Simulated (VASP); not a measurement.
A run of VASP 6.6.1 is set up as follows.

Contents of INCAR:

```
SYSTEM = InP
PREC     = Accurate       ! precision mode
ENCUT    = 500            ! plane-wave cutoff, eV
EDIFF    = 1E-6           ! SCF threshold, eV
ISMEAR   = 0              ! smearing method
SIGMA    = 0.01           ! smearing width, eV
LREAL    = .FALSE.        ! projectors in reciprocal space
LASPH    = .TRUE.         ! aspherical terms in the spheres
NELM     = 120            ! most SCF steps
ALGO     = Normal         ! electronic algorithm
ISIF     = 2              ! what is computed and relaxed
LWAVE    = .FALSE.        ! write WAVECAR
LCHARG   = .FALSE.        ! write CHGCAR
GGA      = RP             ! functional
NBANDS   = 16             ! bands
GGA_COMPAT= .FALSE.
```

KPOINTS

```
Automatic mesh
0
G
  10 10 10
  0 0 0
```

The input POSCAR:

```
InP
1.0
    0.0000000000      2.8879290004      2.8879290004
    2.8879290004      0.0000000000      2.8879290004
    2.8879290004      2.8879290004      0.0000000000
In P
1 1
Direct
    0.0000000000      0.0000000000      0.0000000000
    0.7500000000      0.7500000000      0.7500000000
```

Potentials or basis: VASP PAW PBE potentials, release 64 (In_d, P).

Command:

```console
$ cat potpaw_PBE.64/In_d/POTCAR potpaw_PBE.64/P/POTCAR > POTCAR
$ mpirun -np 1 vasp_std > vasp.out
```

Problem. Estimate the band gap on the k mesh.

Solution. 1.08 eV.

Problem. Estimate the pressure.

Solution. 8.8 GPa.

Caveat: the cell stands under pressure; the PAW data sets were made with another functional, which shifts forces and pressure a little; spin-orbit coupling is left out, which moves the levels of the heavy elements. As with any semilocal functional, this RPBE gap is likely too small.

The RPBE single point behind this (2 atoms in its input) took 56 s of wall time on one MPI rank of Intel Xeon 8481C. The host was shared, so the time is rough.
